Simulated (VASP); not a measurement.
# Cu (I4/mmm) in VASP: notebook

Cu is run at these levels: PBEsol; tasks: electric field gradients.

Program: VASP 6.6.1. These are calculated values, not measurements. Logs are shortened: lines on timing, memory, paths and dates and some standing lists are left out, and cuts for length are marked.

## 1. The cell of the first run

The structure is tetragonal, space group I4/mmm (No. 139). The conventional cell has a = 2.556 Å, b = 2.556 Å, c = 3.651 Å, α = 90.00°, β = 90.00°, γ = 90.00°. Cu (site symmetry 4/mmm) has 12 Cu at 2.56 to 2.57 Å within 3.4 Å.

## 2. Electric field gradients, PBEsol (zz strain of +1 %)

The input, INCAR:

```
SYSTEM = Cu
PREC = Accurate ; ENCUT = 520
EDIFF = 1E-8 ; ISMEAR = -1
SIGMA = 0.03 ; LREAL = .False.
LASPH = .True. ; NELM = 120
ALGO = Normal ; ISIF = 2
LWAVE = .False. ; LCHARG = .False.
GGA = PS ; LEFG = .True.
NBANDS = 12 ; GGA_COMPAT = .False.
```

The input, KPOINTS:

```
regular mesh
0
Gamma
  17 17 17
  0 0 0
```

The input, POSCAR:

```
Cu
1.0
    0.0000000000      1.8075000000      1.8255750000
    1.8075000000      0.0000000000      1.8255750000
    1.8075000000      1.8075000000      0.0000000000
Cu
1
Direct
    0.0000000000      0.0000000000      0.0000000000
```

Potentials or basis: VASP PAW PBE potentials, release 64 (Cu).

Command:

```console
> cat potpaw_PBE.64/Cu/POTCAR > POTCAR
> mpirun -np 1 vasp_std > vasp.out
```

OUTCAR:

```text
SYSTEM = Cu
   PREC = Accurate
   ENCUT = 520
   EDIFF = 1E-8
   ISMEAR = -1
   LREAL = .False.
   LASPH = .True.
   NELM = 120
   ISIF = 2
   GGA = PS

 ion  position               nearest neighbor table
   1  0.000  0.000  0.000-

  LATTYP: Found a body centered tetragonal cell.
 ALAT       =     2.5561910140
 C/A-ratio  =     1.4283556980

  Lattice vectors:

 A1 = (  -1.8075000000,   0.0000000000,   1.8255750000)
 A2 = (   1.8075000000,   0.0000000000,   1.8255750000)
 A3 = (   0.0000000000,   1.8075000000,  -1.8255750000)

Analysis of symmetry for initial positions (statically):
=====================================================================
 Subroutine PRICEL returns:
 Original cell was already a primitive cell.

 Routine SETGRP: Setting up the symmetry group for a
 body centered tetragonal supercell.

 Subroutine GETGRP returns: Found 16 space group operations
 (whereof 16 operations were pure point group operations)
 out of a pool of 16 trial point group operations.

The static configuration has the point symmetry D_4h.

Analysis of symmetry for dynamics (positions and initial velocities):
=====================================================================
 Subroutine PRICEL returns:
 Original cell was already a primitive cell.

 Routine SETGRP: Setting up the symmetry group for a
 body centered tetragonal supercell.

 Subroutine GETGRP returns: Found 16 space group operations
 (whereof 16 operations were pure point group operations)
 out of a pool of 16 trial point group operations.

The dynamic configuration has the point symmetry D_4h.

 Subroutine INISYM returns: Found 16 space group operations
 (whereof 16 operations are pure point group operations),
 and found     1 'primitive' translations

----------------------------------------------------------------------------------------

                                     Primitive cell

  volume of cell :      11.9285

  direct lattice vectors                    reciprocal lattice vectors
     0.000000000  1.807500000  1.825575000    -0.276625173  0.276625173  0.273886310
     1.807500000  0.000000000  1.825575000     0.276625173 -0.276625173  0.273886310
     1.807500000  1.807500000  0.000000000     0.276625173  0.276625173 -0.273886310

  length of vectors
     2.569003762  2.569003762  2.556191014     0.477552807  0.477552807  0.477552807

  position of ions in fractional coordinates (direct lattice)
     0.000000000  0.000000000  0.000000000

  ion indices of the primitive-cell ions
   primitive index   ion index
                 1           1

----------------------------------------------------------------------------------------

 KPOINTS: regular mesh

Automatic generation of k-mesh.
 Grid dimensions read from file:
 generate k-points for:   17   17   17

 Generating k-lattice:

  Cartesian coordinates                     Fractional coordinates (reciprocal lattice)
    -0.016272069  0.016272069  0.016110959     0.058823529  0.000000000  0.000000000
     0.016272069 -0.016272069  0.016110959     0.000000000  0.058823529  0.000000000
     0.016272069  0.016272069 -0.016110959    -0.000000000 -0.000000000  0.058823529

  Length of vectors
     0.028091342  0.028091342  0.028091342

  Shift w.r.t. Gamma in fractional coordinates (k-lattice)
     0.000000000  0.000000000  0.000000000

 Subroutine IBZKPT returns following result:
 ===========================================

 Found    405 irreducible k-points:

 Following reciprocal coordinates:
            Coordinates               Weight
  0.000000  0.000000  0.000000      1.000000
  0.058824 -0.000000  0.000000      8.000000
  0.117647  0.000000  0.000000      8.000000
  0.176471 -0.000000  0.000000      8.000000
  0.235294  0.000000  0.000000      8.000000
  0.294118 -0.000000  0.000000      8.000000
[... 16 lines left out ...]
 -0.176471  0.058824  0.000000      8.000000
 -0.117647  0.058824  0.000000      8.000000
 [... further k-points ...]
   k-points           NKPTS =    405   k-points in BZ     NKDIM =    405   number of bands    NBANDS=     12
   number of dos      NEDOS =    301   number of ions     NIONS =      1
   total plane-waves  NPLWV =   8000
   dimension x,y,z NGX =    20 NGY =   20 NGZ =   20
   dimension x,y,z NGXF=    40 NGYF=   40 NGZF=   40
   ions per type =               1
   NGX,Y,Z   is equivalent  to a cutoff of  12.94, 12.94, 13.01 a.u.
   NGXF,Y,Z  is equivalent  to a cutoff of  25.88, 25.88, 26.01 a.u.
 SYSTEM =  Cu
   PREC   = accura    normal or accurate (medium, high low for compatibility)
   ISTART =      0    job   : 0-new  1-cont  2-samecut
   ICHARG =      2    charge: 1-file 2-atom 10-const
   ISPIN  =      1    spin polarized calculation?
   LNONCOLLINEAR =      F non collinear calculations
   LSORBIT =      F    spin-orbit coupling
   LASPH  =      T    aspherical Exc in radial PAW
   ENCUT  =  520.0 eV  38.22 Ry    6.18 a.u.   4.78  4.78  4.75*2*pi/ulx,y,z
   NELM   =    120;   NELMIN=  2; NELMDL= -5     # of ELM steps
   EDIFF  = 0.1E-07   stopping-criterion for ELM
   LREAL  =      F    real-space projection
   EDIFFG = 0.1E-06   stopping-criterion for IOM
   NSW    =      0    number of steps for IOM
   IBRION =     -1    ionic relax: 0-MD 1-quasi-New 2-CG
   NFREE  =      0    steps in history (QN), initial steepest desc. (CG)
   ISIF   =      2    stress and relaxation
   ISYM   =      2    0-nonsym 1-usesym 2-fastsym
   POTIM  = 0.5000    time-step for ionic-motion
   TEBEG  =    0.0;   TEEND  =   0.0 temperature during run
   PSTRESS=    0.0 pullay stress
   NELECT =      11.0000    total number of electrons
   NUPDOWN=      -1.0000    fix difference up-down
   EMIN   =  10.00;   EMAX   =-10.00  energy-range for DOS
   EFERMI =   0.00;   METHOD = LEGACY
   ISMEAR =    -1;   SIGMA  =   0.03  broadening in eV -4-tet -1-fermi 0-gaus
   EFERMI_NEDOS =   21; number of points for ismear=-14 and -15
   IALGO  =     38    algorithm
   IMIX   =      4    mixing-type and parameters
     AMIX     =   0.40;   BMIX     =  1.00
     AMIX_MAG =   1.60;   BMIX_MAG =  1.00
  volume/ion in A,a.u.               =      11.93        80.50
  Fermi-wavevector in a.u.,A,eV,Ry     =   1.593469  3.011220 34.547146  2.539144
  Thomas-Fermi vector in A             =   2.691694
   LORBIT       =      0    0 simple, 1 ext, 2 COOP (PROOUT), +10 PAW based schemes
   GGA     = PS    functional components
   LHFCALC =     F    Hartree Fock is set to
   AEXX    =    0.0000 exact exchange contribution
   IVDW    =     0    specifies the selected vdW correction
   LEPSILON=     F    determine dielectric tensor
   LRPA    =     F    only Hartree local field effects (RPA)
 non-spin polarized calculation
  energy-cutoff  :      520.00
  volume of cell :       11.93
 maximum number of plane-waves:       334
   NGX =  9   NGY =  9   NGZ =  9

 number of electron      10.9999999 magnetization

 Free energy of the ion-electron system (eV)
  ---------------------------------------------------
  ext. energy  EPLUGINS =         0.00000000
  ---------------------------------------------------
  free energy    TOTEN  =        -4.29452188 eV

  energy without entropy =       -4.29361080  energy(sigma->0) =       -4.29406634

 E-fermi :   7.3405     XC(G=0): -12.8510

 val. band max:        7.2397469218   @ k =  -0.4118   0.1176   0.0000
 cond. band min:       7.3504615174   @ k =  -0.3529   0.0000   0.1765
 fundamental gap:      0.1107145957
 Fermi energy:         7.3404855911

 k-point     1 :       0.0000    0.0000    0.0000
  band No.  band energies     occupation
      1      -2.0355      2.00000
      2       4.2400      2.00000
      3       4.2875      2.00000
      4       4.2875      2.00000
      5       5.0654      2.00000
      6       5.1145      2.00000
      7      29.7828      0.00000
      8      32.2953      0.00000
      9      32.3291      0.00000
     10      32.3291      0.00000
     11      34.7778      0.00000
     12      34.7855      0.00000

 k-point     2 :       0.0588   -0.0000    0.0000
  band No.  band energies     occupation
      1      -1.9102      2.00000
      2       4.2349      2.00000
      3       4.2899      2.00000
      4       4.3111      2.00000
      5       5.0567      2.00000
      6       5.1044      2.00000
      7      29.0082      0.00000
      8      30.9179      0.00000
      9      31.8964      0.00000
     10      31.9306      0.00000
     11      35.3587      0.00000
     12      35.3806      0.00000

 k-point     3 :       0.1176    0.0000    0.0000
  band No.  band energies     occupation
      1      -1.5392      2.00000
      2       4.1722      2.00000
      3       4.3414      2.00000
      4       4.3715      2.00000
      5       5.0414      2.00000
      6       5.0842      2.00000
      7      26.3201      0.00000
      8      30.4088      0.00000
      9      31.1719      0.00000
     10      31.2301      0.00000
     11      36.5458      0.00000
     12      36.5472      0.00000
[... 286 lines left out ...]
 k-point    23 :      -0.1765    0.0588    0.0000
  band No.  band energies     occupation
      1      -0.5823      2.00000
      2       4.0248      2.00000
      3       4.4156      2.00000
      4       4.4817      2.00000
      5       4.9923      2.00000
      6       5.1823      2.00000
      7      22.3395      0.00000
      8      27.1767      0.00000
      9      31.3159      0.00000
     10      32.3250      0.00000
     11      35.1389      0.00000
     12      35.6732      0.00000

 k-point    24 :      -0.1176    0.0588    0.0000
  band No.  band energies     occupation
      1      -1.2509      2.00000
      2       4.1197      2.00000
      3       4.3787      2.00000
      4       4.4160      2.00000
      5       5.0055      2.00000
      6       5.1082      2.00000
      7      25.3510      0.00000
      8      27.8448      0.00000
      9      31.5130      0.00000
     10      32.7698      0.00000
     11      35.4132      0.00000
     12      35.7514      0.00000

 [... further k-points ...]

------------------------ aborting loop because EDIFF is reached ----------------------------------------

  FORCE on cell =-STRESS in cart. coord.  units (eV):
  Direction    XX          YY          ZZ          XY          YZ          ZX
  --------------------------------------------------------------------------------------
  -------------------------------------------------------------------------------------
  Total       -0.5280791     -0.5280791     -0.5788100      0.0000000     -0.0000000      0.0000000
  in kB      -70.9289101    -70.9289101    -77.7428317      0.0000000     -0.0000000      0.0000000
  external PRESSURE =     -73.2002173 kB  Pullay stress =       0.0000000 kB

 VOLUME and BASIS-vectors are now :
 -----------------------------------------------------------------------------
  energy-cutoff  :      520.00
  volume of cell :       11.93
      direct lattice vectors                 reciprocal lattice vectors
     0.000000000  1.807500000  1.825575000    -0.276625173  0.276625173  0.273886310
     1.807500000  0.000000000  1.825575000     0.276625173 -0.276625173  0.273886310
     1.807500000  1.807500000  0.000000000     0.276625173  0.276625173 -0.273886310

 POSITION                                       TOTAL-FORCE (eV/Angst)
 -----------------------------------------------------------------------------------
      0.00000      0.00000      0.00000         0.000000     -0.000000      0.000000
 -----------------------------------------------------------------------------------
    total drift:                                0.000000      0.000000      0.000000

  FREE ENERGIE OF THE ION-ELECTRON SYSTEM (eV)
  ---------------------------------------------------
  free  energy   TOTEN  =        -4.2945218784 eV

  energy  without entropy=       -4.2936107960  energy(sigma->0) =       -4.29406634

 Electric field gradients (V/A^2)
---------------------------------------------------------------------
 ion       V_xx      V_yy      V_zz      V_xy      V_xz      V_yz
---------------------------------------------------------------------
   1      -0.366    -0.366     0.731     0.003     0.002     0.002
---------------------------------------------------------------------

 Electric field gradients after diagonalization (V/A^2)
 (convention: |V_zz| > |V_xx| > |V_yy|)
----------------------------------------------------------------------
 ion       V_xx      V_yy      V_zz     asymmetry (V_yy - V_xx)/ V_zz
----------------------------------------------------------------------
   1      -0.369    -0.362     0.731       0.009
----------------------------------------------------------------------

           NMR quadrupolar parameters

 Cq : quadrupolar parameter    Cq=e*Q*V_zz/h
 eta: asymmetry parameters     (V_yy - V_xx)/ V_zz
 Q  : nuclear electric quadrupole moment in mb (millibarn)
----------------------------------------------------------------------
 ion       Cq(MHz)       eta       Q (mb)
----------------------------------------------------------------------
   1       0.002       0.009       1.000
----------------------------------------------------------------------
```

Run time: 63 s. Hardware: 1 thread of Intel Xeon 8481C, shared host; peak memory 0.17 GiB.

What came out:

```
Free energy                             : -4.2945 eV
Pressure                                : -7.3 GPa
Band gap on the k mesh                  : zero (an odd number of electrons rules out a gap without spin polarisation)
Largest electric field gradient by atom : Cu +0.7 V/Å²
```

Levels at points of the mesh, in eV from the Fermi level:
```csv
k point,band 4,band 5,band 6,band 7,band 8,band 9
"(0.00, 0.00, 0.00)",-3.05,-2.28,-2.23,22.44,24.95,24.99
```

Electric field gradients, principal values (V/Å²):
| atom | least | middle | greatest (by size) |
| --- | --- | --- | --- |
| 1 Cu | -0.362 | -0.369 | 0.731 |

Caveat: the cell differs from its parent crystal (zz strain of +1 %); the cell stands under tension; without QUAD_EFG the Cq values of the log hold for a quadrupole moment of 1 mb, not for the nuclei; the PAW data sets were made with another functional, which shifts forces and pressure a little.

[end of part 1 of 3]

The gap in the log of VASP goes by the Fermi energy; the results here count the filled bands.